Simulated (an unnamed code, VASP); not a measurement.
# One calculation of AlBAs2, two programs

```
B As Al
1.0
     3.62390    0.00000    0.00000
     0.00000    3.62390    0.00000
     0.00000    0.00000    5.35830
B As Al
1 2 1
Direct
  0.00000 0.00000 0.00000
  0.00000 0.50000 0.21287
  0.50000 0.00000 0.78713
  0.50000 0.50000 0.50000
```

Alike in both runs: task single point; functional r2SCAN; k mesh 6 × 6 × 4; no spin polarisation.

|  | VASP | unnamed code |
| --- | --- | --- |
| version | VASP 6.6.1 | unnamed code |
| potentials or method | VASP PAW PBE potentials, release 64 (B, As, Al) | plane waves, PAW |
| plane-wave cutoff (eV) | 520 | 500 |
| occupations | gaussian, width 0.01 eV | fixed |
| valence electrons in the cell | 16 | 36 |

```csv
,VASP,unnamed code,unnamed code less VASP
gap on the k mesh at the Fermi level (eV),0.97,0.97,+0.007
pressure (GPa),3.2,3.2,-0.03
rms of the force components (eV/Å),0.014,0.023,+0.0084
```

VASP's potentials were made for PBE, not for r2SCAN. VASP's potentials hold 16 valence electrons a cell and the unnamed code's 36, so a difference there can come from the potentials and not from the codes.

How long it took:

|  | VASP | unnamed code |
| --- | --- | --- |
| wall time | not given | 3.1 s |
| run on | 1 core | 2 threads |
| processor | AMD EPYC 7R13 | Intel Xeon 6975P-C (Granite Rapids) |
| launch command | `mpirun -np 1 vasp_std > vasp.out` | `dft run input.yaml --threads 2 --pin off --max-ram 2764MiB --backend cpu --events-out ev --progress --plain --runs-dir out` |

Each time is that of a single run on a host shared with other jobs, which can slow it. A time includes anything else that the run computed. The unnamed code was a development build.
